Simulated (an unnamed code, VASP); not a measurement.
## BN: VASP beside the unnamed code

Contents of INCAR:

```
PREC     = Accurate       # precision mode
ENCUT    = 520            # plane-wave cutoff, eV
EDIFF    = 1E-7           # SCF threshold, eV
ISMEAR   = 0              # smearing method
SIGMA    = 0.05           # smearing width, eV
LREAL    = False          # projectors in reciprocal space
LASPH    = True           # aspherical terms in the spheres
NELM     = 100            # most SCF steps
ALGO     = Normal         # electronic algorithm
ISIF     = 2              # what is computed and relaxed
LWAVE    = False          # write WAVECAR
LCHARG   = False          # write CHGCAR
GGA      = PE             # functional
NBANDS   = 36             # bands
```

The input KPOINTS:

```
Automatic mesh
0
Gamma
  10 10 2
```

Contents of POSCAR:

```
BN
1.0
    1.8130010000     -1.8130010000      0.0000000000
    1.8130010000      0.0000000000     -1.8130010000
    7.5406791346      7.5406791346      7.5406791346
B N
6 6
Direct
    0.6666666667      0.6666666667      0.0600752941
    0.0000000000      0.0000000000      0.8615066451
    0.3333333333      0.3333333333      0.2203615643
    0.6666666667      0.6666666667      0.5409341047
    0.0000000000      0.0000000000      0.3806478345
    0.3333333333      0.3333333333      0.7012203749
    0.6666666667      0.6666666667      0.4207194020
    1.0000000000      1.0000000000      0.2604331318
    0.3333333333      0.3333333333      0.5810056723
    0.6666666667      0.6666666667      0.9015782127
    0.0000000000      0.0000000000      0.7412919425
    0.3333333333      0.3333333333      0.1001468616
```

Input for the unnamed code:

```yaml
crystal:
  lattice:
    - [1.813001, -1.813001, 0.0]
    - [1.813001, 0.0, -1.813001]
    - [7.5406791346, 7.5406791346, 7.5406791346]
  atoms:
    - { symbol: B, position: [0.6666666667, 0.6666666667, 0.0600752941] }
    - { symbol: B, position: [0.0, 0.0, 0.8615066451] }
    - { symbol: B, position: [0.3333333333, 0.3333333333, 0.2203615643] }
    - { symbol: B, position: [0.6666666667, 0.6666666667, 0.5409341047] }
    - { symbol: B, position: [0.0, 0.0, 0.3806478345] }
    - { symbol: B, position: [0.3333333333, 0.3333333333, 0.7012203749] }
    - { symbol: "N", position: [0.6666666667, 0.6666666667, 0.420719402] }
    - { symbol: "N", position: [1.0, 1.0, 0.2604331318] }
    - { symbol: "N", position: [0.3333333333, 0.3333333333, 0.5810056723] }
    - { symbol: "N", position: [0.6666666667, 0.6666666667, 0.9015782127] }
    - { symbol: "N", position: [0.0, 0.0, 0.7412919425] }
    - { symbol: "N", position: [0.3333333333, 0.3333333333, 0.1001468616] }
basis:
  ecutwfc: 420
kpoints:
  mp_grid: { grid: [10, 10, 2] }
hamiltonian:
  xc: pbe
scf:
  occupations: { method: gaussian, width: 0.05 }
output:
  forces: true
  stress: true
  eigenvalues: true
```

Alike in both runs: task single point; functional PBE; k mesh 10 × 10 × 2; occupations gaussian, width 0.05 eV; no spin polarisation.

|  | VASP | unnamed code |
| --- | --- | --- |
| version | VASP 6.6.1 | unnamed code |
| potentials or method | VASP PAW PBE potentials, release 64 (B, N) | scalar-relativistic, plane waves, PAW |
| plane-wave cutoff (eV) | 520 | 420 |
| valence electrons in the cell | 48 | 48 |

The unnamed code gave:

| Quantity | Value |
| --- | --- |
| gap on the k mesh at the Fermi level (eV) | 3.05 |
| least direct gap on the mesh (eV) | 4.89 |
| pressure (GPa) | -6.7 |
| traceless stress, the component that is largest in VASP (GPa) | -4.59 |
| rms of the force components (eV/Å) | 0.627 |

Estimate VASP's values.

gap on the k mesh at the Fermi level (eV): 3.05; least direct gap on the mesh (eV): 4.89; pressure (GPa): -6.5; traceless stress, the component that is largest in VASP (GPa): -4.61; rms of the force components (eV/Å): 0.629.

Atom by atom the forces differ by 0.003 eV/Å (rms over components).

Cost of the runs:

|  | VASP | unnamed code |
| --- | --- | --- |
| wall time | not given | 2.3 s |
| run on | 1 core | 2 threads |
| processor | Intel Xeon Platinum 8559C (Emerald Rapids) | AMD EPYC 7R43 (Zen 3) |
| launch command | `mpirun -np 1 vasp_std > vasp.out` | `dft run input.yaml --threads 2 --pin off --max-ram 5120MiB --backend cpu --events-out ev --progress --plain --runs-dir out` |

Each run was timed once on a host shared with other jobs, which can slow it. A run may also have computed things that aren't shown. The unnamed code was a development build. These times show the scale of the cost.
